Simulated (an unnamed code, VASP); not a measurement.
## Two plane-wave programs on Si3Ru4

```
Si Ru
1.0
     4.82222    0.00000    0.00000
    -2.41111    4.17617    0.00000
     0.00000    0.00000    4.63619
Si Ru
3 4
Direct
  0.00000 0.50000 0.00000
  0.50000 0.00000 0.00000
  0.50000 0.50000 0.00000
  0.00000 0.00000 0.25496
  0.00000 0.00000 0.74504
  0.33333 0.66667 0.50000
  0.66667 0.33333 0.50000
```

Change from the starting cell: species swapped into the Zr4Al3 type (P6/mmm, No. 191).

Alike in both runs: functional PBE; k mesh 4 × 4 × 3; occupations gaussian, width 0.2 eV; no spin polarisation.

The unnamed code relaxed the structure, and its values are those at the end. VASP's run is a single point on that final structure, the one shown.

|  | VASP | unnamed code |
| --- | --- | --- |
| version | VASP 6.6.1 | unnamed code |
| potentials or method | VASP PAW PBE potentials, release 64 (Si, Ru_sv) | scalar-relativistic, plane waves, PAW |
| plane-wave cutoff (eV) | 560 | 420 |
| valence electrons in the cell | 76 | 76 |

|  | VASP | unnamed code | unnamed code less VASP |
| --- | --- | --- | --- |
| gap on the k mesh at the Fermi level (eV) | none | none | - |
| pressure (GPa) | -0.3 | 0.0 | +0.33 |

A gap of «none» marks a metal or a gap that the smearing closes. The functional is the same, so the differences come from potentials, cutoffs and numerics.

The k mesh is coarse, so the values compare programs but aren't converged.

Run times:

- unnamed code: 9.4 s of wall time on 1 thread of an Intel Xeon Gold 6455B (Sapphire Rapids), started by `dft run input.yaml --threads 1 --pin off --max-ram 2560MiB --backend cpu --events-out ev --progress --plain --runs-dir out`.

Each time is that of a single run on a shared host, so it is rough. The unnamed code's time covers its whole relaxation, of 6 steps. The unnamed code was a development build. These times show the scale of the cost.
